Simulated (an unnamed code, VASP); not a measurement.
## HfN: VASP beside the unnamed code

INCAR

```
SYSTEM = HfN
  ALGO = Normal
  EDIFF = 1E-6
  ENCUT = 520
  ISIF = 2
  ISMEAR = 0
  LASPH = .True.
  LCHARG = .True.
  LELF = .True.
  LREAL = .False.
  LVHAR = .True.
  LWAVE = .False.
  NBANDS = 14
  NELM = 60
  PREC = Accurate
  SIGMA = 0.15
```

File KPOINTS:

```
k-points
0
Gamma
  16 16 16
  0 0 0
```

Contents of POSCAR:

```
HfN
1.0
    0.0000000000      2.4548220000      2.4548220000
    2.4548220000      0.0000000000      2.4548220000
    2.4548220000      2.4548220000      0.0000000000
Hf N
1 1
Direct
    0.0000000000      0.0000000000      0.0000000000
    0.8558356252      0.7147214583      0.7147214583
```

Input for the unnamed code:

```yaml
crystal:
  lattice:
    - [0.0, 2.454822, 2.454822]
    - [2.454822, 0.0, 2.454822]
    - [2.454822, 2.454822, 0.0]
  atoms:
    - { symbol: Hf, position: [0.0, 0.0, 0.0] }
    - { symbol: "N", position: [0.8558356252, 0.7147214583, 0.7147214583] }
basis:
  ecutwfc: 420
kpoints:
  mp_grid: { grid: [16, 16, 16] }
hamiltonian:
  xc: lda
scf:
  occupations: { method: gaussian, width: 0.15 }
output:
  forces: true
  stress: true
  eigenvalues: true
```

Change from the starting cell: all N atoms moved -0.300 Å, as atom 2 towards its neighbour atom 1 (Hf) at 2.126 Å.

Alike in both runs: task single point; functional LDA; k mesh 16 × 16 × 16; occupations gaussian, width 0.15 eV; no spin polarisation.

```csv
,VASP,unnamed code
version,VASP 6.6.1,unnamed code
potentials or method,"VASP PAW LDA potentials, release 64 (Hf_pv, N)","scalar-relativistic, plane waves, PAW"
plane-wave cutoff (eV),520,420
valence electrons in the cell,15,31
```

The unnamed code gave:

```
gap on the k mesh at the Fermi level (eV)                     : none
pressure (GPa)                                                : -3.3
traceless stress, the component that is largest in VASP (GPa) : 5.35
rms of the force components (eV/Å)                            : 1.129
```

What did VASP give for the same quantities?

gap on the k mesh at the Fermi level (eV): none; pressure (GPa): -3.5; traceless stress, the component that is largest in VASP (GPa): 5.35; rms of the force components (eV/Å): 1.129.

LDA's correlation is that of Perdew and Zunger in VASP and of Perdew and Wang (1992) in the unnamed code. Atom by atom the forces differ by 0.001 eV/Å (rms over components). A gap of «none» marks a metal or a gap that the smearing closes. VASP's potentials hold 15 valence electrons a cell and the unnamed code's 31, so a difference there can come from the potentials and not from the codes.

Neither program's run includes spin-orbit coupling.

Time and hardware:

|  | VASP | unnamed code |
| --- | --- | --- |
| wall time | not given | 20 s |
| run on | 1 core | 1 thread |
| processor | Intel Xeon Platinum 8259CL (Skylake/Cascade Lake) | Intel Xeon at 2.7 GHz |
| launch command | `mpirun -np 1 vasp_std > vasp.out` | `dft run input.yaml --threads 1 --pin off --max-ram 2560MiB --backend cpu --events-out ev --progress --plain --runs-dir out` |

Each time is that of a single run on a host shared with other jobs, which can slow it. A run may also have computed things that aren't shown. The unnamed code was a development build.
